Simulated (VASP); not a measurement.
A run of VASP 6.6.1 is set up as follows.

Contents of INCAR:

```
SYSTEM = VN2
PREC     = Accurate       ! precision mode
ENCUT    = 520            ! plane-wave cutoff, eV
EDIFF    = 1E-6           ! SCF threshold, eV
ISMEAR   = 0              ! smearing method
SIGMA    = 0.15           ! smearing width, eV
LREAL    = .FALSE.        ! projectors in reciprocal space
LASPH    = .TRUE.         ! aspherical terms in the spheres
NELM     = 100            ! most SCF steps
ALGO     = Normal         ! electronic algorithm
ISIF     = 2              ! what is computed and relaxed
LWAVE    = .FALSE.        ! write WAVECAR
LCHARG   = .FALSE.        ! write CHGCAR
GGA      = PE             ! functional
NBANDS   = 32             ! bands
```

KPOINTS

```
regular mesh
0
G
  16 16 16
  0 0 0
```

The input POSCAR:

```
VN2
1.0
   -2.1856492244      2.1210487548      2.4842410747
    2.1856492244     -2.1210487548      2.4842410747
    2.1856492244      2.1210487548     -2.4842410747
V N
2 4
Direct
    0.2500000000      0.2500000000      0.0000000000
    0.7500000000      0.7500000000      0.0000000000
    0.1135731475      0.6135731475      0.7271462950
    0.6135731475      0.8864268525      0.5000000000
    0.8864268525      0.3864268525      0.2728537050
    0.3864268525      0.1135731475      0.5000000000
```

Potentials or basis: VASP PAW PBE potentials, release 64 (V_sv, N).

Launch:

```bash
$ cat potpaw_PBE.64/V_sv/POTCAR potpaw_PBE.64/N/POTCAR > POTCAR
$ mpirun -np 1 vasp_std > vasp.out
```

(1) Estimate the band gap on the k mesh.

(2) Estimate the largest force.

(3) Estimate the pressure.

Results:

(1) zero (bands 23 and 24 overlap by 0.44 eV).

(2) 0.185 eV/Å.

(3) 1.0 GPa.

Caveat: the cell differs from its parent crystal (strain +0.0150 x Voigt [1, -1, 0, 0, 0, 0]); the stress differs along the axes, from -6 to 8 GPa; the run has no spin polarisation.

The PBE single point behind this (6 atoms in its input) took 26 min of wall time on one MPI rank of Intel Xeon Platinum 8259CL (Skylake/Cascade Lake). The host was shared, so the time is rough.
